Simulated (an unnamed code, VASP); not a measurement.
# Ge: VASP beside the unnamed code

The input INCAR:

```
PREC = Accurate
ENCUT = 520
EDIFF = 1E-7
ISMEAR = 0
SIGMA = 0.15
LREAL = False
LASPH = True
NELM = 100
ALGO = Normal
ISIF = 2
LWAVE = False
LCHARG = False
GGA = PE
NBANDS = 66
KPAR = 4
```

Contents of KPOINTS:

```
regular mesh
0
Gamma
  10 6 6
```

Contents of POSCAR:

```
Ge
1.0
   -4.0584862901      0.0000000000      0.0000000000
    0.0000000000      0.0000000000     -6.6930647500
    0.0000000000     -7.0295044562      0.0000000000
Ge
8
Direct
    0.0776151445      0.9372088633      0.3445290016
    0.5776151445      0.9372088633      0.8445290016
    0.4223848555      0.4372088633      0.1554709984
   -0.0776151445      0.4372088633      0.6554709984
   -0.0776151445      0.5627911367      0.3221376650
    0.4223848555      0.5627911367      0.8221376650
    0.5776151445      0.0627911367      0.1778623350
    0.0776151445      0.0627911367      0.6778623350
```

Input for the unnamed code:

```yaml
crystal:
  lattice:
    - [-4.0584862908, 0.0, 0.0]
    - [0.0, 0.0, -6.6930647484]
    - [0.0, -7.0295044574, 0.0]
  atoms:
    - { symbol: Ge, position: [0.0776151445, 0.9372088633, 0.3445290016] }
    - { symbol: Ge, position: [0.5776151445, 0.9372088633, 0.8445290016] }
    - { symbol: Ge, position: [0.4223848555, 0.4372088633, 0.1554709984] }
    - { symbol: Ge, position: [-0.0776151445, 0.4372088633, 0.6554709984] }
    - { symbol: Ge, position: [-0.0776151445, 0.5627911367, 0.322137665] }
    - { symbol: Ge, position: [0.4223848555, 0.5627911367, 0.822137665] }
    - { symbol: Ge, position: [0.5776151445, 0.0627911367, 0.177862335] }
    - { symbol: Ge, position: [0.0776151445, 0.0627911367, 0.677862335] }
basis:
  ecutwfc: 420
kpoints:
  mp_grid: { grid: [10, 6, 6] }
hamiltonian:
  xc: pbe
  pseudopotentials: { kind: paw, paw: { folder: soft_1 } }
scf:
  occupations: { method: gaussian, width: 0.15 }
output:
  forces: true
  stress: true
  eigenvalues: true
```

Change from the starting cell: mode 4 frozen in at -0.315 Å and mode 5 at -0.079 Å (largest displacements).

Alike in both runs: task single point; functional PBE; k mesh 10 × 6 × 6; occupations gaussian, width 0.15 eV; no spin polarisation.

|  | VASP | unnamed code |
| --- | --- | --- |
| version | VASP 6.6.1 | unnamed code |
| potentials or method | VASP PAW PBE potentials, release 64 (Ge_d) | scalar-relativistic, plane waves, PAW |
| plane-wave cutoff (eV) | 520 | 420 |
| valence electrons in the cell | 112 | 112 |

|  | VASP | unnamed code | unnamed code less VASP |
| --- | --- | --- | --- |
| gap on the k mesh at the Fermi level (eV) | none | none | - |
| pressure (GPa) | -0.7 | -0.6 | +0.08 |
| traceless stress, the component that is largest in VASP (GPa) | -1.36 | -1.37 | -0.011 |
| rms of the force components (eV/Å) | 0.258 | 0.258 | -0.0006 |

Atom by atom the forces differ by 0.001 eV/Å (rms over components). A gap of «none» marks a metal or a gap that the smearing closes. With one functional, cell and mesh, what is left measures potentials, basis and numerics.

How long it took:

- unnamed code: 54 s of wall time on 4 threads of an Arm Neoverse V1, started by `dft run input.yaml --threads 4 --pin off --max-ram 8192MiB --backend cpu --events-out ev --progress --plain --runs-dir out`.

Each run was timed once on a shared host, so it is rough. A time includes anything else that the run computed. The unnamed code was a development build. These times show the scale of the cost.
